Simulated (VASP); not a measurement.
A run of VASP 6.6.1 is set up as follows.

File INCAR:

```
SYSTEM = LiNbO3
PREC     = Accurate       ! precision mode
ENCUT    = 520            ! plane-wave cutoff, eV
EDIFF    = 1E-6           ! SCF threshold, eV
ISMEAR   = 0              ! smearing method
SIGMA    = 0.05           ! smearing width, eV
LREAL    = .False.        ! projectors in reciprocal space
LASPH    = .True.         ! aspherical terms in the spheres
NELM     = 100            ! most SCF steps
ALGO     = Normal         ! electronic algorithm
ISIF     = 2              ! what is computed and relaxed
LWAVE    = .False.        ! write WAVECAR
LCHARG   = .True.         ! write CHGCAR
LELF     = .True.         ! ELF
LVHAR    = .True.       
NBANDS   = 45             ! bands
```

Contents of KPOINTS:

```
regular mesh
0
Gamma
  6 6 6
  0 0 0
```

POSCAR

```
LiNbO3
1.0
    2.5620337041      1.4791908488      4.5184286557
   -2.5620337041      1.4791908488      4.5184286557
    0.0000000000     -2.9583816974      4.5184286558
Li Nb O
2 2 6
Direct
    0.2500000000      0.2500000000      0.2500000000
    0.7500000000      0.7500000000      0.7500000000
    0.0000000000      0.0000000000      0.0000000000
    0.5000000000      0.5000000000      0.5000000000
    0.1472011443      0.3687333959      0.7340654598
    0.7500000000      0.1254341576      0.3745658424
    0.3745658424      0.7500000000      0.1254341576
    0.8745658424      0.6254341576      0.2500000000
    0.2500000000      0.8745658424      0.6254341576
    0.6254341576      0.2500000000      0.8745658424
```

Potentials or basis: VASP PAW LDA potentials, release 64 (Li_sv, Nb_sv, O).

The run is started by

```sh
$ cat potpaw_LDA.64/Li_sv/POTCAR potpaw_LDA.64/Nb_sv/POTCAR potpaw_LDA.64/O/POTCAR > POTCAR
$ mpirun -np 1 vasp_std > vasp.out
```

(1) Predict the band gap on the k mesh.

(2) What does it give for the largest force?

Results:

(1) 2.58 eV (least direct gap 2.68 eV).

(2) 1.511 eV/Å.

Caveat: the cell differs from its parent crystal (atom 5 (O) moved +0.100 Å along Cartesian [1 1 0]); forces of over 1 eV/Å act on the atoms, so gaps and moduli don't describe the material at rest.

Time and hardware: the LDA single point behind this (10 atoms in its input) took 7.6 min of wall time on one MPI rank of Intel Xeon Platinum 8488C (Sapphire Rapids). The host was shared, so the time is rough.
